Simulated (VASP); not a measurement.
Write the native input for VASP 6.6.1 that does the following.

```
Task                   : single point
Functional             : LDA
Potentials or basis    : VASP PAW LDA potentials, release 64 (La, As)
Cutoff                 : 520 eV
k mesh                 : 6 × 6 × 6
Occupations            : fermi-dirac, width 0.1 eV
Spin                   : no spin polarisation
Dipole correction      : no
Further INCAR settings : ALGO = Normal; EDIFF = 1e-06; NBANDS = 15
```

The structure of LaAs lies in POSCAR:

```
LaAs
1.0
    0.0610313812      3.0133555833      3.0345507913
    3.0427644353     -0.0333754410      3.1289576136
    3.0759796101      3.1409875970     -0.0665906158
La As
1 1
Direct
    0.4880000000      0.5057300000      0.5221300000
    0.0239600000      0.9866400000      0.9817300000
```

The input as run:

INCAR

```
SYSTEM = LaAs
PREC = Accurate
ENCUT = 520
EDIFF = 1E-6
ISMEAR = -1
SIGMA = 0.1
LREAL = .False.
LASPH = .True.
NELM = 60
ALGO = Normal
ISIF = 2
LWAVE = .False.
LCHARG = .False.
GGA = CA
NBANDS = 15
```

KPOINTS

```
regular mesh
0
Gamma
  6 6 6
  0 0 0
```

Potentials or basis: VASP PAW LDA potentials, release 64 (La, As).

Launch:

```console
$ cat potpaw_LDA.64/La/POTCAR potpaw_LDA.64/As/POTCAR > POTCAR
$ mpirun -np 1 vasp_std > vasp.out
```

It gave:

```yaml
Pressure: -2.3 GPa
Largest_force: 0.768 eV/Å
Band_gap_on_the_k_mesh: zero (bands 8 and 9 overlap by 0.11 eV)
```

Caveat: the stress differs along the axes, from -4 to 1 GPa; semilocal functionals underestimate gaps, and a narrow one can read as zero; spin-orbit coupling is left out, which moves the levels of the heavy elements.

Run time: 65 s on 1 thread of Intel Xeon 8259CL, with other jobs on the host, peak memory 0.26 GiB.
